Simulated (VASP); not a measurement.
Runs of VASP 6.6.1 on Ta. The structure is that of space group P6_3/mmc (No. 194), or close to it. The cells are those of the table. This isn't the form of Ta at room conditions, which is bcc.

```csv
task,level,cell,gap on the mesh (eV),pressure (GPa),relaxed volume (Å³/atom)
single point,BLYP+D3(BJ),"a = 2.853, b = 2.853, c = 5.096 Å, angles 90.0, 90.0, 120.0°, 2 atoms",none,(a),-
relaxation of cell and atoms,BLYP+D3(BJ),"relaxed from a = 2.900, b = 2.900, c = 5.166 Å, angles 90.0, 90.0, 120.0°, 2 atoms",none,0.0,18.06
single point,PBEsol+D3(BJ),"a = 2.834, b = 2.834, c = 5.047 Å, angles 90.0, 90.0, 120.0°, 2 atoms",none,0.2,-
relaxation of cell and atoms,PBEsol+D3(BJ),"relaxed from a = 2.900, b = 2.900, c = 5.166 Å, angles 90.0, 90.0, 120.0°, 2 atoms",none,0.0,17.57
```

Alike in all rows: potentials or basis VASP PAW PBE potentials, release 64 (Ta_pv); no spin polarisation; k mesh 11 × 11 × 5; cutoff (eV) 500; smearing fermi-dirac 0.1 eV.

Q: Fill in the values left out.

A: (a) 1.1.

Caveats: the PAW data sets were made with another functional, which shifts forces and pressure a little; spin-orbit coupling is left out, which moves the levels of the heavy elements; the dispersion term is far too large for a dense solid, which distorts pressure and volume (at least some runs).

A k mesh can miss the band edges, and the runs leave out spin-orbit coupling on Ta.

A gap of «none» marks levels without a gap at the run's occupations.

Wall times with 2 atoms in the input: BLYP+D3(BJ) single point, 12 s; PBEsol+D3(BJ) single point, 19 s; BLYP+D3(BJ) cell relaxation, 2.1 min; PBEsol+D3(BJ) cell relaxation, 2.2 min. They ran on one MPI rank of Intel Xeon (Emerald Rapids) or Intel Xeon 8481C. Launch command: `mpirun -np 1 vasp_std > vasp.out`. This isn't a like-for-like benchmark. The hosts were shared with other jobs, which can slow a run.
